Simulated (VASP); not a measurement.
# Cu in VASP: single point with PBEsol+D3(BJ)

Aim: the single point of Cu with PBEsol+D3(BJ).

All numbers are computed with VASP 6.6.1; they aren't measurements. Logs are shortened: lines on timing, memory, paths and dates and some standing lists are left out, and cuts for length are marked.

## (1) The cell of the first run

The cell holds a slab with vacuum, 3 atoms: a = 2.458 Å, b = 2.458 Å, c = 20.953 Å, α = 90.00°, β = 90.00°, γ = 120.00°.

## (2) Single point, PBEsol+D3(BJ)

The input, INCAR:

```
ALGO = Normal ; DIPOL = 0.5 0.5 0.432
EDIFF = 1E-6 ; ENCUT = 520
GGA = PS ; GGA_COMPAT = False
IDIPOL = 3 ; ISIF = 2
ISMEAR = 1 ; IVDW = 12
LASPH = True ; LCHARG = False
LDIPOL = True ; LREAL = False
LWAVE = False ; NBANDS = 24
NELM = 120 ; NELMDL = -8
PREC = Accurate ; SIGMA = 0.1
```

The input, KPOINTS:

```
k-points
0
Gamma
  15 15 1
```

The input, POSCAR:

```
Cu
1.0
    2.4583702521      0.0000000000      0.0000000000
   -1.2291851261      2.1290110902      0.0000000000
    0.0000000000      0.0000000000     20.9526120471
Cu
3
Direct
    0.0000000000      0.0000000000      0.3340872243
    0.6666666667      0.3333333333      0.4317415834
    0.3333333333      0.6666666667      0.5289411664
```

Potentials or basis: VASP PAW PBE potentials, release 64 (Cu).

Run with:

```console
> cat potpaw_PBE.64/Cu/POTCAR > POTCAR
> mpirun -np 1 vasp_std > vasp.out
```

OUTCAR:

```text
EDIFF = 1E-6
   ENCUT = 520
   GGA = PS
   ISIF = 2
   ISMEAR = 1
   IVDW = 12
   LASPH = True
   LREAL = False
   NELM = 120
   NELMDL = -8
   PREC = Accurate
 IVDW          = 12

 ion  position               nearest neighbor table
   1  0.000  0.000  0.334-   2 2.49   2 2.49   2 2.49
   2  0.667  0.333  0.432-   3 2.48   3 2.48   3 2.48   1 2.49   1 2.49   1 2.49
   3  0.333  0.667  0.529-   2 2.48   2 2.48   2 2.48

  LATTYP: Found a hexagonal cell.
 ALAT       =     2.4583702521
 C/A-ratio  =     8.5229684297

  Lattice vectors:

 A1 = (   2.4583702521,   0.0000000000,   0.0000000000)
 A2 = (  -1.2291851261,   2.1290110902,   0.0000000000)
 A3 = (   0.0000000000,   0.0000000000,  20.9526120471)

Analysis of symmetry for initial positions (statically):
=====================================================================
 Subroutine PRICEL returns:
 Original cell was already a primitive cell.

 Routine SETGRP: Setting up the symmetry group for a
 hexagonal supercell.

 Subroutine GETGRP returns: Found  6 space group operations
 (whereof  6 operations were pure point group operations)
 out of a pool of 24 trial point group operations.

The static configuration has the point symmetry C_3v.

Analysis of symmetry for dynamics (positions and initial velocities):
=====================================================================
 Subroutine PRICEL returns:
 Original cell was already a primitive cell.

 Routine SETGRP: Setting up the symmetry group for a
 hexagonal supercell.

 Subroutine GETGRP returns: Found  6 space group operations
 (whereof  6 operations were pure point group operations)
 out of a pool of 24 trial point group operations.

The dynamic configuration has the point symmetry C_3v.

 Subroutine INISYM returns: Found  6 space group operations
 (whereof  6 operations are pure point group operations),
 and found     1 'primitive' translations

----------------------------------------------------------------------------------------

                                     Primitive cell

  volume of cell :     109.6638

  direct lattice vectors                    reciprocal lattice vectors
     2.458370252  0.000000000  0.000000000     0.406773552  0.234850820  0.000000000
    -1.229185126  2.129011090  0.000000000     0.000000000  0.469701640  0.000000000
     0.000000000  0.000000000 20.952612047     0.000000000  0.000000000  0.047726746

  length of vectors
     2.458370252  2.458370252 20.952612047     0.469701640  0.469701640  0.047726746

  position of ions in fractional coordinates (direct lattice)
     0.000000000  0.000000000  0.334087224
     0.666666667  0.333333333  0.431741583
     0.333333333  0.666666667  0.528941166

  ion indices of the primitive-cell ions
   primitive index   ion index
                 1           1
                 2           2
                 3           3

----------------------------------------------------------------------------------------

 KPOINTS: k-points

Automatic generation of k-mesh.
 Grid dimensions read from file:
 generate k-points for:   15   15    1

 Generating k-lattice:

  Cartesian coordinates                     Fractional coordinates (reciprocal lattice)
     0.027118237  0.015656721  0.000000000     0.066666667  0.000000000  0.000000000
     0.000000000  0.031313443  0.000000000     0.000000000  0.066666667  0.000000000
     0.000000000  0.000000000  0.047726746     0.000000000  0.000000000  1.000000000

  Length of vectors
     0.031313443  0.031313443  0.047726746

  Shift w.r.t. Gamma in fractional coordinates (k-lattice)
     0.000000000  0.000000000  0.000000000

 Subroutine IBZKPT returns following result:
 ===========================================

 Found     27 irreducible k-points:

 Following reciprocal coordinates:
            Coordinates               Weight
  0.000000  0.000000  0.000000      1.000000
  0.066667  0.000000  0.000000      6.000000
  0.133333  0.000000  0.000000      6.000000
  0.200000  0.000000  0.000000      6.000000
  0.266667  0.000000  0.000000      6.000000
  0.333333  0.000000  0.000000      6.000000
[... 16 lines left out ...]
  0.333333  0.200000  0.000000     12.000000
  0.400000  0.200000  0.000000      6.000000
 [... further k-points ...]
   k-points           NKPTS =     27   k-points in BZ     NKDIM =     27   number of bands    NBANDS=     24
   number of dos      NEDOS =    301   number of ions     NIONS =      3
   total plane-waves  NPLWV =  51840
   dimension x,y,z NGX =    18 NGY =   18 NGZ =  160
   dimension x,y,z NGXF=    36 NGYF=   36 NGZF=  320
   ions per type =               3
   NGX,Y,Z   is equivalent  to a cutoff of  12.17, 12.17, 12.70 a.u.
   NGXF,Y,Z  is equivalent  to a cutoff of  24.34, 24.34, 25.39 a.u.
 SYSTEM =  unknown system
   PREC   = accura    normal or accurate (medium, high low for compatibility)
   ISTART =      0    job   : 0-new  1-cont  2-samecut
   ICHARG =      2    charge: 1-file 2-atom 10-const
   ISPIN  =      1    spin polarized calculation?
   LNONCOLLINEAR =      F non collinear calculations
   LSORBIT =      F    spin-orbit coupling
   LASPH  =      T    aspherical Exc in radial PAW
   ENCUT  =  520.0 eV  38.22 Ry    6.18 a.u.   4.57  4.57 38.96*2*pi/ulx,y,z
   NELM   =    120;   NELMIN=  2; NELMDL= -8     # of ELM steps
   EDIFF  = 0.1E-05   stopping-criterion for ELM
   LREAL  =      F    real-space projection
   EDIFFG = 0.1E-04   stopping-criterion for IOM
   NSW    =      0    number of steps for IOM
   IBRION =     -1    ionic relax: 0-MD 1-quasi-New 2-CG
   NFREE  =      0    steps in history (QN), initial steepest desc. (CG)
   ISIF   =      2    stress and relaxation
   ISYM   =      2    0-nonsym 1-usesym 2-fastsym
   POTIM  = 0.5000    time-step for ionic-motion
   TEBEG  =    0.0;   TEEND  =   0.0 temperature during run
   PSTRESS=    0.0 pullay stress
   NELECT =      33.0000    total number of electrons
   NUPDOWN=      -1.0000    fix difference up-down
   EMIN   =  10.00;   EMAX   =-10.00  energy-range for DOS
   EFERMI =   0.00;   METHOD = LEGACY
   ISMEAR =     1;   SIGMA  =   0.10  broadening in eV -4-tet -1-fermi 0-gaus
   EFERMI_NEDOS =   21; number of points for ismear=-14 and -15
   IALGO  =     38    algorithm
   IMIX   =      4    mixing-type and parameters
     AMIX     =   0.40;   BMIX     =  1.00
     AMIX_MAG =   1.60;   BMIX_MAG =  1.00
  volume/ion in A,a.u.               =      36.55       246.68
  Fermi-wavevector in a.u.,A,eV,Ry     =   1.097046  2.073117 16.374760  1.203511
  Thomas-Fermi vector in A             =   2.233399
   LORBIT       =      0    0 simple, 1 ext, 2 COOP (PROOUT), +10 PAW based schemes
   GGA     = PS    functional components
   LHFCALC =     F    Hartree Fock is set to
   AEXX    =    0.0000 exact exchange contribution
   IVDW    =    12    specifies the selected vdW correction
   LEPSILON=     F    determine dielectric tensor
   LRPA    =     F    only Hartree local field effects (RPA)
 non-spin polarized calculation
 Methfessel and Paxton  Order N= 1 SIGMA  =   0.10
  energy-cutoff  :      520.00
  volume of cell :      109.66
 maximum number of plane-waves:      2990
   NGX =  9   NGY =  9   NGZ = 77

 dipolmoment           0.000000      0.000000      0.000123 electrons x Angstroem

 number of electron      32.9999992 magnetization

 dipolmoment           0.000000      0.000000     -0.000105 electrons x Angstroem

 Free energy of the ion-electron system (eV)
  ---------------------------------------------------
  ext. energy  EPLUGINS =         0.00000000
  ---------------------------------------------------
  free energy    TOTEN  =       -11.85955612 eV

  energy without entropy =      -11.85933300  energy(sigma->0) =      -11.85948175

 E-fermi :  -0.8783     XC(G=0):  -4.8409

 val. band max:       -0.8901073559   @ k =   0.0667   0.0000   0.0000
 cond. band min:      -0.8040575130   @ k =   0.1333   0.1333   0.0000
 fundamental gap:      0.0860498429
 Fermi energy:        -0.8782990913

 k-point     1 :       0.0000    0.0000    0.0000
  band No.  band energies     occupation
      1     -10.2702      2.00000
      2      -8.1942      2.00000
      3      -6.6765      2.00000
      4      -4.2849      2.00000
      5      -4.1730      2.00000
      6      -4.1464      2.00000
[... 16 lines left out ...]
     23       5.9518      0.00000
     24       6.2026      0.00000

 k-point     2 :       0.0667    0.0000    0.0000
  band No.  band energies     occupation
      1     -10.1166      2.00000
      2      -8.0498      2.00000
      3      -6.5568      2.00000
      4      -4.2913      2.00000
      5      -4.2764      2.00000
      6      -4.1588      2.00000
[... 16 lines left out ...]
     23       6.0992      0.00000
     24       6.3293      0.00000

 k-point     3 :       0.1333    0.0000    0.0000
  band No.  band energies     occupation
      1      -9.6648      2.00000
      2      -7.6349      2.00000
      3      -6.2238      2.00000
      4      -4.4808      2.00000
      5      -4.3232      2.00000
      6      -4.2527      2.00000
[... 16 lines left out ...]
     23       6.5409      0.00000
     24       6.7146      0.00000
[... 514 lines left out ...]
 k-point    23 :       0.3333    0.2000    0.0000
  band No.  band energies     occupation
      1      -5.7173      2.00000
      2      -5.5683      2.00000
      3      -5.2495      2.00000
      4      -4.9930      2.00000
      5      -4.6742      2.00000
      6      -4.4645      2.00000
[... 16 lines left out ...]
     23       9.2022      0.00000
     24      10.0674      0.00000

 k-point    24 :       0.4000    0.2000    0.0000
  band No.  band energies     occupation
      1      -5.6495      2.00000
      2      -5.5309      2.00000
      3      -5.2536      2.00000
      4      -5.0330      2.00000
      5      -4.6875      2.00000
      6      -4.4258      2.00000
[... 16 lines left out ...]
     23       9.4502      0.00000
     24       9.7972      0.00000

 [... further k-points ...]

------------------------ aborting loop because EDIFF is reached ----------------------------------------

 vacuum level on the upper side and lower side of the slab       (xc-potential included)        -0.167        -0.163

 Edisp (eV)   -1.02693

 E8    (eV) :    -0.6928

  FORCE on cell =-STRESS in cart. coord.  units (eV):
  Direction    XX          YY          ZZ          XY          YZ          ZX
  --------------------------------------------------------------------------------------
  -------------------------------------------------------------------------------------
  Total      -0.15472    -0.15472     0.21548     0.00000     0.00000     0.00000
  in kB      -2.26045    -2.26045     3.14812     0.00000     0.00000     0.00000
  external pressure =       -0.46 kB  Pullay stress =        0.00 kB

 VOLUME and BASIS-vectors are now :
 -----------------------------------------------------------------------------
  energy-cutoff  :      520.00
  volume of cell :      109.66
      direct lattice vectors                 reciprocal lattice vectors
     2.458370252  0.000000000  0.000000000     0.406773552  0.234850820  0.000000000
    -1.229185126  2.129011090  0.000000000     0.000000000  0.469701640  0.000000000
     0.000000000  0.000000000 20.952612047     0.000000000  0.000000000  0.047726746

 POSITION                                       TOTAL-FORCE (eV/Angst)
 -----------------------------------------------------------------------------------
      0.00000      0.00000      7.00000        -0.000000      0.000000     -0.035681
      1.22919      0.70967      9.04611         0.000000      0.000000     -0.046210
     -0.00000      1.41934     11.08270         0.000000     -0.000000      0.081891
 -----------------------------------------------------------------------------------
    total drift:                                0.000000      0.000000     -0.002018

  FREE ENERGIE OF THE ION-ELECTRON SYSTEM (eV)
  ---------------------------------------------------
  free  energy   TOTEN  =       -12.8864815976 eV

  energy  without entropy=      -12.8862584780  energy(sigma->0) =      -12.88640722

 vacuum level on the upper side and lower side of the slab         3.941         3.945
```

Wall time 1.7 min (1 thread of Intel Xeon 8481C, shared host); peak memory 0.25 GiB.

What came out:

```
Free energy                : -12.8865 eV
Largest force              : 0.082 eV/Å
Band gap on the k mesh     : zero (an odd number of electrons rules out a gap without spin polarisation)
Dispersion energy per atom : -0.342 eV
```

Forces on the atoms (eV/Å):
```
Cu   0.000  0.000 -0.036
Cu   0.000  0.000 -0.046
Cu   0.000  0.000  0.082
```

Caveat: the PAW data sets were made with another functional, which shifts forces and pressure a little.

The gap in the log of VASP goes by the Fermi energy; the results here count the filled bands.